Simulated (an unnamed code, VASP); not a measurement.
SiC5 in VASP and in the unnamed code

The input INCAR:

```
  ALGO = Normal
  EDIFF = 1E-7
  EDIFFG = -0.04
  ENCUT = 600
  GGA = PE
  IBRION = 2
  ISIF = 3
  ISMEAR = 0
  ISPIN = 2
  LASPH = T
  LCHARG = F
  LORBIT = 11
  LREAL = F
  LWAVE = F
  MAGMOM = 0 1 1 1 1 1
  NELM = 150
  NSW = 90
  PREC = Accurate
  SIGMA = 0.1
```

The input KPOINTS:

```
k-points
0
Gamma
  4 4 4
```

Contents of POSCAR:

```
SiC5
1.0
   -3.1722968700      3.1722968700      3.6292383500
    3.1722968700     -3.1722968700      3.6292383500
    3.1722968700      3.1722968700     -3.6292383500
Si C
1 5
Direct
    0.5000000000      0.5000000000      0.0000000000
    0.5000000000      0.5000000000      0.5000000000
    0.0000000000      0.0000000000      0.5000000000
    0.5000000000      0.0000000000      0.0000000000
    0.0000000000      0.5000000000      0.0000000000
    0.0000000000      0.0000000000      0.0000000000
```

Input for the unnamed code:

```yaml
crystal:
  lattice:
    - [-3.17229687, 3.17229687, 3.62923835]
    - [3.17229687, -3.17229687, 3.62923835]
    - [3.17229687, 3.17229687, -3.62923835]
  atoms:
    - { symbol: Si, position: [0.5, 0.5, 0.0] }
    - { symbol: C, position: [0.5, 0.5, 0.5], spin: 1.0 }
    - { symbol: C, position: [0.0, 0.0, 0.5], spin: 1.0 }
    - { symbol: C, position: [0.5, 0.0, 0.0], spin: 1.0 }
    - { symbol: C, position: [0.0, 0.5, 0.0], spin: 1.0 }
    - { symbol: C, position: [0.0, 0.0, 0.0], spin: 1.0 }
basis:
  ecutwfc: 420
kpoints:
  mp_grid: { grid: [4, 4, 4] }
hamiltonian:
  xc: pbe
scf:
  occupations: { method: gaussian, width: 0.1 }
  lower_state_search: "off"
output:
  forces: true
  stress: true
  eigenvalues: true
  populations: true
magnetization:
  spin_polarized: true
relax:
  adjacent_minimum: "off"
  f_tol: 0.04
  max_steps: 70
  cell: { stress_tol: 0.4 }
```

Alike in both runs: task relaxation of cell and atoms; functional PBE; k mesh 4 × 4 × 4; occupations gaussian, width 0.1 eV; collinear spin.

```csv
,VASP,unnamed code
version,VASP 6.6.1,unnamed code
potentials or method,"VASP PAW PBE potentials, release 64 (Si, C)","scalar-relativistic, plane waves, PAW"
plane-wave cutoff (eV),600,420
valence electrons in the cell,24,24
```

VASP gave:

```
gap on the k mesh at the Fermi level, each at its own relaxed structure (eV)  : none
net moment per atom (μB)                                                      : 0.00
relaxed volume (Å³/atom)                                                      : 7.61
relaxed length of the cell vector where the two differ most in proportion (Å) : 3.984
```

**Question.** Estimate the unnamed code's values.

**Answer.** gap on the k mesh at the Fermi level, each at its own relaxed structure (eV): none; net moment per atom (μB): 0.00; relaxed volume (Å³/atom): 7.60; relaxed length of the cell vector where the two differ most in proportion (Å): 3.984.

A gap of «none» marks a metal or a gap that the smearing closes. The unnamed code's warnings: seeded moment not kept.

Noted on VASP's run: the volume moved by over 15 %.

Time and hardware:

|  | VASP | unnamed code |
| --- | --- | --- |
| wall time | not given | 102 s |
| run on | 1 core | 1 thread |
| processor | Intel Xeon Platinum 8259CL (Skylake/Cascade Lake) | Intel Xeon at 2.7 GHz |
| launch command | `mpirun -np 1 vasp_std > vasp.out` | `dft run input.yaml --threads 1 --pin off --max-ram 2560MiB --backend cpu --events-out ev --progress --plain --runs-dir out` |

Each run was timed once on a host shared with other jobs, which can slow it. The unnamed code's time covers its whole relaxation, of 14 steps. The unnamed code was a development build. These times show the scale of the cost.
